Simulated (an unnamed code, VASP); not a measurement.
## One calculation of CdTe, two programs

The input POSCAR:

```
CdTe
1.0
    0.0000000000      3.2446714374      3.2446714374
    3.2446714374      0.0000000000      3.2446714374
    3.2446714374      3.2446714374      0.0000000000
Cd Te
1 1
Direct
    0.0000000000      0.0000000000      0.0000000000
    0.2500000000      0.2500000000      0.2500000000
```

File INCAR.step1:

```
SYSTEM = CdTe
  PREC = Accurate
  ENCUT = 520
  EDIFF = 1E-5
  ISMEAR = 0
  SIGMA = 0.01
  LREAL = .False.
  LASPH = .True.
  NELM = 100
  ALGO = Normal
  ISIF = 2
  LWAVE = .True.
  LCHARG = .False.
  GGA = PE
  NBANDS = 16
```

The input INCAR.step2:

```
SYSTEM = CdTe
  PREC = Accurate
  ENCUT = 520
  EDIFF = 1E-6
  ISMEAR = 0
  SIGMA = 0.01
  LREAL = .False.
  LASPH = .True.
  NELM = 100
  ALGO = Normal
  ISIF = 2
  LWAVE = .False.
  LCHARG = .False.
  GGA = PE
  LHFCALC = .True.
  AEXX = 0.25
  PRECFOCK = Normal
  ISTART = 1
  NBANDS = 16
```

Contents of KPOINTS:

```
Automatic mesh
0
Gamma
  4 4 4
  0 0 0
```

Input for the unnamed code:

```yaml
crystal:
  lattice:
    - [0.0, 3.2446714374, 3.2446714374]
    - [3.2446714374, 0.0, 3.2446714374]
    - [3.2446714374, 3.2446714374, 0.0]
  atoms:
    - { symbol: Cd, position: [0.0, 0.0, 0.0] }
    - { symbol: Te, position: [0.25, 0.25, 0.25] }
basis:
  ecutwfc: 420
kpoints:
  mp_grid: { grid: [4, 4, 4] }
  band_path:
    path:
      - [0.0, 0.0, 0.0]
      - [-0.5, -0.5, 0.0]
      - [-0.375, -0.375, 0.25]
      - [-0.375, 0.0, 0.375]
      - [0.0, 0.0, 0.5]
      - [-0.5, -0.25, 0.25]
    npoints: 1
hamiltonian:
  xc: pbe0
scf:
  occupations: { method: fixed }
  n_extra_bands: 4
output:
  eigenvalues: true
```

Alike in both runs: task single point; functional PBE0; k mesh 4 × 4 × 4; no spin polarisation.

```csv
,VASP,unnamed code
version,VASP 6.6.1,unnamed code
potentials or method,"VASP PAW PBE potentials, release 64 (Cd, Te)","scalar-relativistic, plane waves, PAW"
plane-wave cutoff (eV),520,420
occupations,"gaussian, width 0.01 eV",fixed
valence electrons in the cell,18,36
```

|  | VASP | unnamed code | unnamed code less VASP |
| --- | --- | --- | --- |
| gap on the k mesh at the Fermi level (eV) | 2.23 | 2.28 | +0.046 |
| least direct gap on the mesh (eV) | 2.23 | 2.28 | +0.046 |

VASP's potentials hold 18 valence electrons a cell and the unnamed code's 36, so a difference there can come from the potentials and not from the codes.

Spin-orbit coupling is off throughout.

Run times:

|  | unnamed code | VASP |
| --- | --- | --- |
| wall time | 18 s | not given |
| run on | 2 threads | 1 core |
| processor | Arm Neoverse V2 | Intel Xeon Platinum 8259CL (Skylake/Cascade Lake) |
| launch command | `dft run input.yaml --threads 2 --pin off --max-ram 5120MiB --backend cpu --events-out ev --progress --plain --runs-dir out` | `mpirun -np 1 vasp_std > vasp.out` |

Each run was timed once on a host shared with other jobs, which can slow it. A run may also have computed things that aren't shown. The unnamed code was a development build.
